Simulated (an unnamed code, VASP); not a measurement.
## Ca: VASP beside the unnamed code

The input INCAR:

```
PREC = Accurate
ENCUT = 600
EDIFF = 1E-7
ISMEAR = 0
SIGMA = 0.1
LREAL = False
LASPH = True
NELM = 60
ALGO = Fast
ISIF = 3
LWAVE = False
LCHARG = False
GGA = PS
IBRION = 2
NSW = 100
EDIFFG = -0.005
```

Contents of KPOINTS:

```
Automatic mesh
0
Gamma
  12 12 8
```

File POSCAR:

```
Ca
1.0
    3.8536567503      0.0000000000      0.0000000000
   -1.9268283752      3.3373646433      0.0000000000
    0.0000000000      0.0000000000      6.3401854547
Ca
2
Direct
    0.3333333333      0.6666666667      0.2500000000
    0.6666666667      0.3333333333      0.7500000000
```

Input for the unnamed code:

```yaml
crystal:
  lattice:
    - [3.8536567503, 0.0, 0.0]
    - [-1.9268283752, 3.3373646433, 0.0]
    - [0.0, 0.0, 6.3401854547]
  atoms:
    - { symbol: Ca, position: [0.3333333333, 0.6666666667, 0.25] }
    - { symbol: Ca, position: [0.6666666667, 0.3333333333, 0.75] }
basis:
  ecutwfc: 420
kpoints:
  mp_grid: { grid: [12, 12, 8] }
hamiltonian:
  xc: pbesol
scf:
  occupations: { method: gaussian, width: 0.1 }
output:
  forces: true
  stress: true
  eigenvalues: true
  write_density: true
  write_potential: true
  elf: true
  volumetric_format: npy
relax:
  adjacent_minimum: "off"
  f_tol: 0.005
  max_steps: 80
  cell: { stress_tol: 0.05 }
```

Alike in both runs: task relaxation of cell and atoms; functional PBEsol; k mesh 12 × 12 × 8; occupations gaussian, width 0.1 eV; no spin polarisation.

```csv
,VASP,unnamed code
version,VASP 6.6.1,unnamed code
potentials or method,"VASP PAW PBE potentials, release 64 (Ca_sv)","scalar-relativistic, plane waves, PAW"
plane-wave cutoff (eV),600,420
valence electrons in the cell,20,20
```

The unnamed code gave:

* gap on the k mesh at the Fermi level, each at its own relaxed structure (eV): none
* relaxed volume (Å³/atom): 40.77
* relaxed length of the cell vector where the two differ most in proportion (Å): 6.340

**Question.** Which values does VASP return?

**Answer.** gap on the k mesh at the Fermi level, each at its own relaxed structure (eV): none; relaxed volume (Å³/atom): 40.81; relaxed length of the cell vector where the two differ most in proportion (Å): 6.343.

VASP's potentials were made for PBE, not for PBEsol. A gap of «none» marks a metal or a gap that the smearing closes.

Run times:

|  | VASP | unnamed code |
| --- | --- | --- |
| wall time | not given | 21 s |
| run on | 1 core | 1 thread |
| processor | Intel Xeon 6975P-C (Granite Rapids) | Arm Neoverse N1 |
| launch command | `mpirun -np 1 vasp_std > vasp.out` | `dft run input.yaml --threads 1 --pin off --max-ram 2560MiB --backend cpu --events-out ev --progress --plain --runs-dir out` |

Each time is that of a single run on a shared host, so it is rough. The unnamed code's time covers its whole relaxation, of 2 steps. The unnamed code was a development build.
